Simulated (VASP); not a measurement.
# WS2 in VASP: single point with PBEsol+D4

Aim: the single point of WS2 with PBEsol+D4.

All numbers are computed with VASP 6.6.1; they aren't measurements. Logs are shortened: lines on timing, memory, paths and dates and some standing lists are left out, and cuts for length are marked.

## (1) The cell of the first run

The cell holds a slab with vacuum, 3 atoms: a = 3.131 Å, b = 3.131 Å, c = 25.103 Å, α = 90.00°, β = 90.00°, γ = 120.00°.

## (2) Single point, PBEsol+D4

The input, INCAR:

```
ALGO = Normal ; DIPOL = 0.5 0.5 0.651
EDIFF = 1E-6 ; ENCUT = 400
GGA = PS ; GGA_COMPAT = False
IDIPOL = 3 ; ISIF = 2
ISMEAR = 0 ; IVDW = 13
LASPH = True ; LCHARG = True
LDIPOL = True ; LELF = True
LREAL = False ; LVACPOTAV = True
LVHAR = True ; LWAVE = False
NBANDS = 20 ; NELM = 120
NELMDL = -8 ; PREC = Accurate
SIGMA = 0.04
```

The input, KPOINTS:

```
k-points
0
Gamma
  12 12 1
```

The input, POSCAR:

```
WS2
1.0
    3.1305377717      0.0000000000      0.0000000000
   -1.5652688859      2.7111252378      0.0000000000
    0.0000000000      0.0000000000     25.1025530820
S W
2 1
Direct
    0.3333333333      0.6666666667      0.5873562556
    0.3333333333      0.6666666667      0.7137229183
    1.0000000000      0.0000000000      0.6512451411
```

Potentials or basis: VASP PAW PBE potentials, release 64 (S, W_sv).

On the command line:

```console
$ cat potpaw_PBE.64/S/POTCAR potpaw_PBE.64/W_sv/POTCAR > POTCAR
$ mpirun -np 1 vasp_std > vasp.out
```

OUTCAR:

```text
EDIFF = 1E-6
   ENCUT = 400
   GGA = PS
   ISIF = 2
   ISMEAR = 0
   IVDW = 13
   LASPH = True
   LREAL = False
   NELM = 120
   NELMDL = -8
   PREC = Accurate

 ion  position               nearest neighbor table
   1  0.333  0.667  0.587-   3 2.42   3 2.42   3 2.42
   2  0.333  0.667  0.714-   3 2.39   3 2.39   3 2.39
   3  0.000  0.000  0.651-   2 2.39   2 2.39   2 2.39   1 2.42   1 2.42   1 2.42

  LATTYP: Found a hexagonal cell.
 ALAT       =     3.1305377717
 C/A-ratio  =     8.0186073169

  Lattice vectors:

 A1 = (   3.1305377717,   0.0000000000,   0.0000000000)
 A2 = (  -1.5652688859,   2.7111252378,   0.0000000000)
 A3 = (   0.0000000000,   0.0000000000,  25.1025530820)

Analysis of symmetry for initial positions (statically):
=====================================================================
 Subroutine PRICEL returns:
 Original cell was already a primitive cell.

 Routine SETGRP: Setting up the symmetry group for a
 hexagonal supercell.

 Subroutine GETGRP returns: Found  6 space group operations
 (whereof  6 operations were pure point group operations)
 out of a pool of 24 trial point group operations.

The static configuration has the point symmetry C_3v.

Analysis of symmetry for dynamics (positions and initial velocities):
=====================================================================
 Subroutine PRICEL returns:
 Original cell was already a primitive cell.

 Routine SETGRP: Setting up the symmetry group for a
 hexagonal supercell.

 Subroutine GETGRP returns: Found  6 space group operations
 (whereof  6 operations were pure point group operations)
 out of a pool of 24 trial point group operations.

The dynamic configuration has the point symmetry C_3v.

 Subroutine INISYM returns: Found  6 space group operations
 (whereof  6 operations are pure point group operations),
 and found     1 'primitive' translations

----------------------------------------------------------------------------------------

                                     Primitive cell

  volume of cell :     213.0524

  direct lattice vectors                    reciprocal lattice vectors
     3.130537772  0.000000000  0.000000000     0.319433935  0.184425269  0.000000000
    -1.565268886  2.711125238  0.000000000     0.000000000  0.368850537  0.000000000
     0.000000000  0.000000000 25.102553082     0.000000000  0.000000000  0.039836585

  length of vectors
     3.130537772  3.130537772 25.102553082     0.368850537  0.368850537  0.039836585

  position of ions in fractional coordinates (direct lattice)
     0.333333333  0.666666667  0.587356256
     0.333333333  0.666666667  0.713722918
     0.000000000  0.000000000  0.651245141

  ion indices of the primitive-cell ions
   primitive index   ion index
                 1           1
                 2           2
                 3           3

----------------------------------------------------------------------------------------

 KPOINTS: k-points

Automatic generation of k-mesh.
 Grid dimensions read from file:
 generate k-points for:   12   12    1

 Generating k-lattice:

  Cartesian coordinates                     Fractional coordinates (reciprocal lattice)
     0.026619495  0.015368772  0.000000000     0.083333333  0.000000000  0.000000000
     0.000000000  0.030737545  0.000000000     0.000000000  0.083333333  0.000000000
     0.000000000  0.000000000  0.039836585     0.000000000  0.000000000  1.000000000

  Length of vectors
     0.030737545  0.030737545  0.039836585

  Shift w.r.t. Gamma in fractional coordinates (k-lattice)
     0.000000000  0.000000000  0.000000000

 Subroutine IBZKPT returns following result:
 ===========================================

 Found     19 irreducible k-points:

 Following reciprocal coordinates:
            Coordinates               Weight
  0.000000  0.000000  0.000000      1.000000
  0.083333  0.000000  0.000000      6.000000
  0.166667  0.000000  0.000000      6.000000
  0.250000  0.000000  0.000000      6.000000
  0.333333  0.000000  0.000000      6.000000
  0.416667  0.000000  0.000000      6.000000
[... 11 lines left out ...]
  0.333333  0.250000  0.000000     12.000000
  0.333333  0.333333  0.000000      2.000000
   k-points           NKPTS =     19   k-points in BZ     NKDIM =     19   number of bands    NBANDS=     20
   number of dos      NEDOS =    301   number of ions     NIONS =      3
   total plane-waves  NPLWV =  67200
   dimension x,y,z NGX =    20 NGY =   20 NGZ =  168
   dimension x,y,z NGXF=    40 NGYF=   40 NGZF=  336
   ions per type =               2   1
   NGX,Y,Z   is equivalent  to a cutoff of  10.62, 10.62, 11.13 a.u.
   NGXF,Y,Z  is equivalent  to a cutoff of  21.24, 21.24, 22.25 a.u.
 SYSTEM =  unknown system
   PREC   = accura    normal or accurate (medium, high low for compatibility)
   ISTART =      0    job   : 0-new  1-cont  2-samecut
   ICHARG =      2    charge: 1-file 2-atom 10-const
   ISPIN  =      1    spin polarized calculation?
   LNONCOLLINEAR =      F non collinear calculations
   LSORBIT =      F    spin-orbit coupling
   LASPH  =      T    aspherical Exc in radial PAW
   ENCUT  =  400.0 eV  29.40 Ry    5.42 a.u.   5.11  5.11 40.94*2*pi/ulx,y,z
   NELM   =    120;   NELMIN=  2; NELMDL= -8     # of ELM steps
   EDIFF  = 0.1E-05   stopping-criterion for ELM
   LREAL  =      F    real-space projection
   EDIFFG = 0.1E-04   stopping-criterion for IOM
   NSW    =      0    number of steps for IOM
   IBRION =     -1    ionic relax: 0-MD 1-quasi-New 2-CG
   NFREE  =      0    steps in history (QN), initial steepest desc. (CG)
   ISIF   =      2    stress and relaxation
   ISYM   =      2    0-nonsym 1-usesym 2-fastsym
   POTIM  = 0.5000    time-step for ionic-motion
   TEBEG  =    0.0;   TEEND  =   0.0 temperature during run
   PSTRESS=    0.0 pullay stress
   NELECT =      26.0000    total number of electrons
   NUPDOWN=      -1.0000    fix difference up-down
   EMIN   =  10.00;   EMAX   =-10.00  energy-range for DOS
   EFERMI =   0.00;   METHOD = LEGACY
   ISMEAR =     0;   SIGMA  =   0.04  broadening in eV -4-tet -1-fermi 0-gaus
   EFERMI_NEDOS =   21; number of points for ismear=-14 and -15
   IALGO  =     38    algorithm
   IMIX   =      4    mixing-type and parameters
     AMIX     =   0.40;   BMIX     =  1.00
     AMIX_MAG =   1.60;   BMIX_MAG =  1.00
  volume/ion in A,a.u.               =      71.02       479.25
  Fermi-wavevector in a.u.,A,eV,Ry     =   0.812027  1.534509  8.971516  0.659388
  Thomas-Fermi vector in A             =   1.921494
   LORBIT       =      0    0 simple, 1 ext, 2 COOP (PROOUT), +10 PAW based schemes
   GGA     = PS    functional components
   LHFCALC =     F    Hartree Fock is set to
   AEXX    =    0.0000 exact exchange contribution
   IVDW    =    13    specifies the selected vdW correction
   LEPSILON=     F    determine dielectric tensor
   LRPA    =     F    only Hartree local field effects (RPA)
 non-spin polarized calculation
 Gauss-broadening in eV      SIGMA  =   0.04
  energy-cutoff  :      400.00
  volume of cell :      213.05
 maximum number of plane-waves:      3900
   NGX = 11   NGY = 11   NGZ = 81

 dipolmoment           0.000000      0.000000     -0.000924 electrons x Angstroem

 number of electron      26.0000005 magnetization

 dipolmoment           0.000000      0.000000      0.000883 electrons x Angstroem

 Free energy of the ion-electron system (eV)
  ---------------------------------------------------
  ext. energy  EPLUGINS =         0.00000000
  ---------------------------------------------------
  free energy    TOTEN  =       -25.23663693 eV

  energy without entropy =      -25.23663693  energy(sigma->0) =      -25.23663693

 E-fermi :  -2.1345     XC(G=0):  -3.1451

 val. band max:       -2.5621076077   @ k =   0.3333   0.3333   0.0000
 cond. band min:      -0.6271809736   @ k =   0.1667   0.1667   0.0000
 fundamental gap:      1.9349266341
 Fermi energy:        -2.1345489953

 k-point     1 :       0.0000    0.0000    0.0000
  band No.  band energies     occupation
      1     -76.4764      2.00000
      2     -40.7595      2.00000
      3     -40.5432      2.00000
      4     -40.5432      2.00000
      5     -17.4591      2.00000
      6     -15.8255      2.00000
[... 12 lines left out ...]
     19       2.8115      0.00000
     20       3.1103      0.00000

 k-point     2 :       0.0833    0.0000    0.0000
  band No.  band energies     occupation
      1     -76.4749      2.00000
      2     -40.7546      2.00000
      3     -40.5704      2.00000
      4     -40.5495      2.00000
      5     -17.3365      2.00000
      6     -15.7777      2.00000
[... 12 lines left out ...]
     19       2.9554      0.00000
     20       3.3739      0.00000

 k-point     3 :       0.1667    0.0000    0.0000
  band No.  band energies     occupation
      1     -76.4710      2.00000
      2     -40.7412      2.00000
      3     -40.6443      2.00000
      4     -40.5667      2.00000
      5     -16.9867      2.00000
      6     -15.6417      2.00000
[... 12 lines left out ...]
     19       3.3720      0.00000
     20       3.8429      0.00000

 k-point     4 :       0.2500    0.0000    0.0000
  band No.  band energies     occupation
      1     -76.4657      2.00000
      2     -40.7439      2.00000
      3     -40.7227      2.00000
      4     -40.5900      2.00000
      5     -16.4643      2.00000
      6     -15.4406      2.00000
[... 12 lines left out ...]
     19       4.0130      0.00000
     20       4.5046      0.00000

 k-point     5 :       0.3333    0.0000    0.0000
  band No.  band energies     occupation
      1     -76.4604      2.00000
      2     -40.8417      2.00000
      3     -40.7042      2.00000
      4     -40.6133      2.00000
      5     -15.8674      2.00000
      6     -15.2167      2.00000
[... 12 lines left out ...]
     19       4.6715      0.00000
     20       4.8557      0.00000

 k-point     6 :       0.4167    0.0000    0.0000
  band No.  band energies     occupation
      1     -76.4565      2.00000
      2     -40.9123      2.00000
      3     -40.6906      2.00000
      4     -40.6302      2.00000
      5     -15.3577      2.00000
      6     -15.0321      2.00000
[... 12 lines left out ...]
     19       4.9166      0.00000
     20       5.1039      0.00000

 k-point     7 :       0.5000    0.0000    0.0000
  band No.  band energies     occupation
      1     -76.4551      2.00000
      2     -40.9380      2.00000
      3     -40.6857      2.00000
      4     -40.6364      2.00000
      5     -15.1509      2.00000
      6     -14.9560      2.00000
[... 12 lines left out ...]
     19       5.0222      0.00000
     20       5.3068      0.00000
[... 162 lines left out ...]
 k-point    15 :       0.3333    0.1667    0.0000
  band No.  band energies     occupation
      1     -76.4551      2.00000
      2     -40.8887      2.00000
      3     -40.6878      2.00000
      4     -40.6857      2.00000
      5     -15.1771      2.00000
      6     -14.9375      2.00000
[... 12 lines left out ...]
     19       5.7172      0.00000
     20       5.9529      0.00000

 k-point    16 :       0.4167    0.1667    0.0000
  band No.  band energies     occupation
      1     -76.4538      2.00000
      2     -40.9058      2.00000
      3     -40.6986      2.00000
      4     -40.6814      2.00000
      5     -14.9989      2.00000
      6     -14.8601      2.00000
[... 12 lines left out ...]
     19       6.0841      0.00000
     20       6.6883      0.00000

 k-point    17 :       0.2500    0.2500    0.0000
  band No.  band energies     occupation
      1     -76.4550      2.00000
      2     -40.8653      2.00000
      3     -40.7120      2.00000
      4     -40.6857      2.00000
      5     -15.1858      2.00000
      6     -14.9311      2.00000
[... 12 lines left out ...]
     19       5.5303      0.00000
     20       5.9884      0.00000

 k-point    18 :       0.3333    0.2500    0.0000
  band No.  band energies     occupation
      1     -76.4531      2.00000
      2     -40.8699      2.00000
      3     -40.7519      2.00000
      4     -40.6789      2.00000
      5     -14.9136      2.00000
      6     -14.7986      2.00000
[... 12 lines left out ...]
     19       5.2615      0.00000
     20       6.6110      0.00000

 k-point    19 :       0.3333    0.3333    0.0000
  band No.  band energies     occupation
      1     -76.4524      2.00000
      2     -40.8377      2.00000
      3     -40.8006      2.00000
      4     -40.6764      2.00000
      5     -14.8266      2.00000
      6     -14.7312      2.00000
[... 12 lines left out ...]
     19       4.6763      0.00000
     20       6.7926      0.00000

------------------------ aborting loop because EDIFF is reached ----------------------------------------

  DFT-D4 for vdW energy calculation

  Edisp (eV):   -0.52390

  FORCE on cell =-STRESS in cart. coord.  units (eV):
  Direction    XX          YY          ZZ          XY          YZ          ZX
  --------------------------------------------------------------------------------------
  -------------------------------------------------------------------------------------
  Total      -0.30987    -0.30987    -0.95394     0.00000     0.00000     0.00000
  in kB      -2.33027    -2.33027    -7.17374     0.00000     0.00000     0.00000
  external pressure =       -3.94 kB  Pullay stress =        0.00 kB

 VOLUME and BASIS-vectors are now :
 -----------------------------------------------------------------------------
  energy-cutoff  :      400.00
  volume of cell :      213.05
      direct lattice vectors                 reciprocal lattice vectors
     3.130537772  0.000000000  0.000000000     0.319433935  0.184425269  0.000000000
    -1.565268886  2.711125238  0.000000000     0.000000000  0.368850537  0.000000000
     0.000000000  0.000000000 25.102553082     0.000000000  0.000000000  0.039836585

 POSITION                                       TOTAL-FORCE (eV/Angst)
 -----------------------------------------------------------------------------------
     -0.00000      1.80742     14.74414         0.000000     -0.000000      0.582983
     -0.00000      1.80742     17.91627        -0.000000      0.000000     -0.000142
      0.00000      0.00000     16.34792        -0.000000     -0.000000     -0.582841
 -----------------------------------------------------------------------------------
    total drift:                               -0.000001      0.000000     -0.000542

  FREE ENERGIE OF THE ION-ELECTRON SYSTEM (eV)
  ---------------------------------------------------
  free  energy   TOTEN  =       -25.7605380172 eV

  energy  without entropy=      -25.7605380172  energy(sigma->0) =      -25.76053802

 vacuum level on the upper side and lower side of the slab         3.112         3.093
```

Run time: 98 s. Hardware: 1 thread of Intel Xeon 8481C, shared host; peak memory 0.25 GiB.

Results:

```
Free energy                : -25.7605 eV
Largest force              : 0.583 eV/Å
Band gap on the k mesh     : 1.93 eV (least direct gap 2.05 eV)
Dispersion energy per atom : -0.175 eV
```

Forces in eV/Å, atoms in the order of the input:
```
S    0.000  0.000  0.583
S    0.000  0.000  0.000
W    0.000  0.000 -0.583
```

Caveat: the PAW data sets were made with another functional, which shifts forces and pressure a little; spin-orbit coupling is left out, which moves the levels of the heavy elements.
